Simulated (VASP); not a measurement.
Here is a VASP 6.6.1 calculation.

The input INCAR:

```
  PREC = Accurate
  ENCUT = 520
  EDIFF = 1E-6
  ISMEAR = 0
  SIGMA = 0.1
  LREAL = F
  LASPH = T
  NELM = 100
  ALGO = Normal
  ISIF = 2
  LWAVE = F
  LCHARG = F
  GGA = PE
  NBANDS = 34
```

KPOINTS

```
regular mesh
0
Gamma
  8 8 8
```

File POSCAR:

```
Hf3N4
1.0
    4.4557898914      0.0000000000      0.0000000000
    0.0000000000      4.4557898914      0.0000000000
    0.0000000000      0.0000000000      4.4557898914
Hf N
3 4
Direct
    0.5000000000      0.5000000000      0.0000000000
    0.0000000000      0.5000000000      0.5000000000
    0.5000000000      0.0000000000      0.5000000000
    0.5000000000      0.5000000000      0.5000000000
    0.5000000000      0.0000000000      0.0000000000
    0.0000000000      0.5000000000      0.0000000000
    0.0000000000      0.0000000000      0.5000000000
```

Potentials or basis: VASP PAW PBE potentials, release 64 (Hf_pv, N).

Launch:

```console
$ cat potpaw_PBE.64/Hf_pv/POTCAR potpaw_PBE.64/N/POTCAR > POTCAR
$ mpirun -np 1 vasp_std > vasp.out
```

Question: What does it give for the band gap on the k mesh?

Answer: Zero (band 25 reaches 5.33 eV, above the bottom of band 26 at 3.92 eV).

Question: Estimate the pressure.

Answer: -1.7 GPa.

Caveat: spin-orbit coupling is left out, which moves the levels of the heavy elements.

The PBE single point behind this (7 atoms in its input) took 2.1 min (wall time) on one MPI rank of AMD EPYC 7R43 (Zen 3). The host was shared with other jobs, which can slow a run.
